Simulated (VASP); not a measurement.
Here is a VASP 6.6.1 calculation.

File POSCAR:

```
NaScTe2
1.0
    4.0957833700      0.0092978800     -0.0011923400
   -2.0398396700      3.5344487500      0.0088142000
   -2.0473297100      1.1919330200      7.3699173600
Na Sc Te
1 1 2
Direct
    0.0492740000      0.8858680000      0.9737310000
    0.5405010000      0.5516370000      0.4765860000
    0.2601410000      0.6851300000      0.7283620000
    0.6993350000      0.2751280000      0.2849740000
```

Contents of INCAR.step1:

```
SYSTEM = NaScTe2
PREC     = Accurate       ! precision mode
ENCUT    = 520            ! plane-wave cutoff, eV
ISMEAR   = -1             ! smearing method
SIGMA    = 0.0216         ! smearing width, eV
LREAL    = .FALSE.        ! projectors in reciprocal space
LASPH    = .TRUE.         ! aspherical terms in the spheres
NELM     = 100            ! most SCF steps
NBANDS   = 23             ! bands
GGA      = PE             ! functional
ALGO     = Normal         ! electronic algorithm
EDIFF    = 1E-4           ! SCF threshold, eV
LWAVE    = .TRUE.         ! write WAVECAR
LCHARG   = .FALSE.        ! write CHGCAR
```

File INCAR.step2:

```
SYSTEM = NaScTe2
PREC     = Accurate       ! precision mode
ENCUT    = 520            ! plane-wave cutoff, eV
EDIFF    = 1E-7           ! SCF threshold, eV
ISMEAR   = -1             ! smearing method
SIGMA    = 0.0216         ! smearing width, eV
LREAL    = .FALSE.        ! projectors in reciprocal space
LASPH    = .TRUE.         ! aspherical terms in the spheres
NELM     = 100            ! most SCF steps
ALGO     = Normal         ! electronic algorithm
ISIF     = 2              ! what is computed and relaxed
LWAVE    = .FALSE.        ! write WAVECAR
LCHARG   = .FALSE.        ! write CHGCAR
METAGGA  = R2SCAN         ! meta-GGA
LMIXTAU  = .TRUE.       
NBANDS   = 23             ! bands
ISTART   = 1
```

File KPOINTS:

```
Automatic mesh
0
Gamma
  5 5 3
  0.5 0.5 0
```

Potentials or basis: VASP PAW PBE potentials, release 64 (Na_pv, Sc_sv, Te).

Run with:

```console
$ cat potpaw_PBE.64/Na_pv/POTCAR potpaw_PBE.64/Sc_sv/POTCAR potpaw_PBE.64/Te/POTCAR > POTCAR
$ cp INCAR.step1 INCAR
$ mpirun -np 1 vasp_std > vasp.out
$ cp INCAR.step2 INCAR
$ mpirun -np 1 vasp_std > vasp.out
```

Q: Predict the largest force.

A: 4.187 eV/Å.

Q: Estimate the pressure.

A: 9.2 GPa.

Q: Estimate the band gap on the k mesh.

A: 0.80 eV (least direct gap 1.34 eV).

Forces on the atoms (eV/Å):
```
Na  -0.562  0.423  0.407
Sc  -2.065  0.786  2.928
Te  -0.154  0.240 -0.560
Te   2.780 -1.449 -2.776
```

Caveat: the cell stands under pressure; the PAW data sets were made with another functional, which shifts forces and pressure a little; spin-orbit coupling is left out, which moves the levels of the heavy elements; a shifted mesh leaves out Γ, where band edges can lie. A k mesh can miss the band edges.

Time and hardware: the r2SCAN single point behind this (4 atoms in its input) needed 8.9 min on one MPI rank of Intel Xeon Platinum 8375C (Ice Lake). The host was shared with other jobs.
